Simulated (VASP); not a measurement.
Crystal: Tb2GeO.

```
CELL_PARAMETERS angstrom
-2.65857 2.65857 5.52393
2.65857 -2.65857 5.52393
2.65857 2.65857 -5.52393
ATOMIC_POSITIONS crystal
Tb 0.48936 0.98936 0.50000
Tb 0.01064 0.51064 0.50000
Tb 0.73936 0.73936 0.00000
Tb 0.26064 0.26064 0.00000
Ge 0.25000 0.75000 0.50000
Ge 0.50000 0.50000 0.00000
O 0.00000 0.00000 0.00000
O 0.75000 0.25000 0.50000
```

The cell was generated, and may not be a known phase.

* Program: VASP 6.6.1
* Task: relaxation of cell and atoms
* Functional: PBE
* Potentials or basis: VASP PAW PBE potentials, release 64 (Tb_3, Ge_d, O), 4f in core
* Cutoff: 600 eV
* k mesh: 3 × 3 × 3
* Occupations: gaussian, width 0.15 eV
* Spin: no spin polarisation

At the start: pressure 8.6 GPa; volume 19.52 Å³/atom.

Where does the relaxation end?

Over 9 steps the energy falls by 263.2 meV/atom and the volume is 20.08 Å³/atom (+2.8 %); space group I4_1/amd (No. 141, to 0.1 Å) before and after.

The path:
| step | energy change (eV) | largest force (eV/Å) | pressure (GPa) | volume (Å³) |
| --- | --- | --- | --- | --- |
| 1 | 0.0000 | 2.8041 | 8.64 | 156.17 |
| 2 | -0.7763 | 0.4619 | -6.10 | 181.13 |
| 3 | -0.9316 | 0.9588 | -2.70 | 172.98 |
| 4 | -1.3462 | 0.9093 | -2.25 | 168.79 |
| 5 | -2.0608 | 0.0947 | 2.99 | 156.15 |
| 6 | -2.0621 | 0.3233 | 1.75 | 157.83 |
| 7 | -2.0678 | 0.2157 | 2.34 | 156.98 |
| 8 | -2.0702 | 0.3238 | -1.35 | 164.27 |
| 9 | -2.1059 | 0.0654 | 0.39 | 160.60 |

Final structure:
```xyz
8
Lattice="-2.7676 2.7676 5.2417 2.7676 -2.7676 5.2417 2.7676 2.7676 -5.2417" Properties=species:S:1:pos:R:3 pbc="T T T"
Tb    0.0000    2.7676    0.2365
Tb    0.0000    2.7676    5.0052
Tb    0.0000    0.0000    8.0992
Tb    0.0000    0.0000    2.3843
Ge    2.7676    0.0000    2.6209
Ge    0.0000    0.0000    5.2417
O     0.0000    0.0000    0.0000
O     0.0000    2.7676    2.6209
```

Caveat: the k points lie up to 0.43 Å⁻¹ apart in the final cell, too coarse for converged energies and pressures of a metal; the run has no spin polarisation; the relaxation stopped at a loose force limit of 0.08 eV/Å, so its end isn't a converged minimum.

The PBE cell relaxation behind this (8 atoms in its input) needed 9.9 min (wall time) on one MPI rank of Intel Xeon 6975P-C (Granite Rapids). The command was `mpirun -np 1 vasp_std > vasp.out`. The host was shared, so the time is rough.
